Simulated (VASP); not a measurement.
Set up this calculation in VASP 6.6.1, as the native input.

- Task: single point
- Functional: r2SCAN
- Potentials or basis: VASP PAW PBE potentials, release 64 (Lu)
- Cutoff: 520 eV
- k mesh: 6 × 6 × 6
- Occupations: fermi-dirac, width 0.1 eV
- Spin: no spin polarisation
- Dipole correction: no
- Further INCAR settings: ALGO = Normal; EDIFF = 1e-06; NBANDS = 32

Crystal: Lu.

```
Lu
1.0
     3.90036    0.00000    0.00000
     0.00000    3.90036    0.00000
     0.00000    0.00000    3.90036
Lu
2
Direct
  0.00000 0.00000 0.00000
  0.50000 0.50000 0.50000
```

This isn't the form of Lu at room conditions, which is hcp.

These files were run (other wordings do the same):

POSCAR

```
Lu
1.0
    3.9003610286      0.0000000000      0.0000000000
    0.0000000000      3.9003610286      0.0000000000
    0.0000000000      0.0000000000      3.9003610286
Lu
2
Direct
    0.0000000000      0.0000000000      0.0000000000
    0.5000000000      0.5000000000      0.5000000000
```

INCAR.step1

```
PREC     = Accurate       # precision mode
ENCUT    = 520            # plane-wave cutoff, eV
ISMEAR   = -1             # smearing method
SIGMA    = 0.1            # smearing width, eV
LREAL    = F              # projectors in reciprocal space
LASPH    = T              # aspherical terms in the spheres
NELM     = 60             # most SCF steps
NBANDS   = 32             # bands
GGA      = PE             # functional
ALGO     = Normal         # electronic algorithm
EDIFF    = 1E-4           # SCF threshold, eV
LWAVE    = T              # write WAVECAR
LCHARG   = F              # write CHGCAR
```

INCAR.step2

```
PREC     = Accurate       # precision mode
ENCUT    = 520            # plane-wave cutoff, eV
EDIFF    = 1E-6           # SCF threshold, eV
ISMEAR   = -1             # smearing method
SIGMA    = 0.1            # smearing width, eV
LREAL    = F              # projectors in reciprocal space
LASPH    = T              # aspherical terms in the spheres
NELM     = 60             # most SCF steps
ALGO     = Normal         # electronic algorithm
ISIF     = 2              # what is computed and relaxed
LWAVE    = F              # write WAVECAR
LCHARG   = F              # write CHGCAR
METAGGA  = R2SCAN         # meta-GGA
LMIXTAU  = T            
NBANDS   = 32             # bands
ISTART   = 1
```

KPOINTS

```
regular mesh
0
Gamma
  6 6 6
```

Potentials or basis: VASP PAW PBE potentials, release 64 (Lu).

Launch:

```sh
$ cat potpaw_PBE.64/Lu/POTCAR > POTCAR
$ cp INCAR.step1 INCAR
$ mpirun -np 1 vasp_std > vasp.out
$ cp INCAR.step2 INCAR
$ mpirun -np 1 vasp_std > vasp.out
```

Results of the run:

```json
{
 "Pressure": "0.4 GPa",
 "Band gap on the k mesh": "zero (bands 25 and 26 overlap by 1.01 eV)"
}
```

Caveat: the PAW data sets were made with another functional, which shifts forces and pressure a little; spin-orbit coupling is left out, which moves the levels of the heavy elements.

It took 94 s on 1 thread of Intel(R) Xeon(R) Platinum 8488C (Sapphire Rapids) (shared host), peak memory 0.19 GiB.
